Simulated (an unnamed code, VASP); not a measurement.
# Ti2Co: VASP beside the unnamed code

```
CELL_PARAMETERS angstrom
0.00000 3.27202 3.27202
3.27202 0.00000 3.27202
3.27202 3.27202 0.00000
ATOMIC_POSITIONS crystal
Ti 0.12500 0.12500 0.12500
Ti 0.62500 0.12500 0.12500
Ti 0.12500 0.12500 0.62500
Ti 0.12500 0.62500 0.12500
Co 0.50000 0.50000 0.50000
Co 0.75000 0.75000 0.75000
```

Alike in both runs: functional r2SCAN; k mesh 1 × 1 × 1; occupations gaussian, width 0.1 eV; collinear spin.

The unnamed code relaxed the structure, and its values are those at the end. VASP's run is a single point on that final structure, the one shown.

|  | VASP | unnamed code |
| --- | --- | --- |
| version | VASP 6.6.1 | unnamed code |
| potentials or method | VASP PAW PBE potentials, release 64 (Ti_sv, Co) | scalar-relativistic, plane waves, PAW |
| plane-wave cutoff (eV) | 520 | 500 |
| valence electrons in the cell | 66 | 82 |

VASP gave:

```
pressure (GPa)                                                : -1.6
net moment per atom (μB)                                      : 0.72
size of the moment on the site where the two differ most (μB) : 1.16
```

What did the unnamed code give for the same quantities?

Pressure (GPa): 0.0; net moment per atom (μB): 1.00; size of the moment on the site where the two differ most (μB): 1.63.

The net moments are unlike, so the other rows may belong to different states. VASP's potentials were made for PBE, not for r2SCAN. Site moments also hang on the region over which each program counts them. VASP's potentials hold 66 valence electrons a cell and the unnamed code's 82, so a difference there can come from the potentials and not from the codes.

The k mesh is coarse, so the values compare programs but aren't converged.

Run times:

- unnamed code: 34 s of wall time on 1 thread of a virtual AMD Turin (Zen 5), started by `dft run input.yaml --threads 1 --pin off --max-ram 2560MiB --backend cpu --events-out ev --progress --plain --runs-dir out`.

Each run was timed once on a shared host, so it is rough. The unnamed code's time covers its whole relaxation, of 7 steps. The unnamed code was a development build. These times show the scale of the cost.
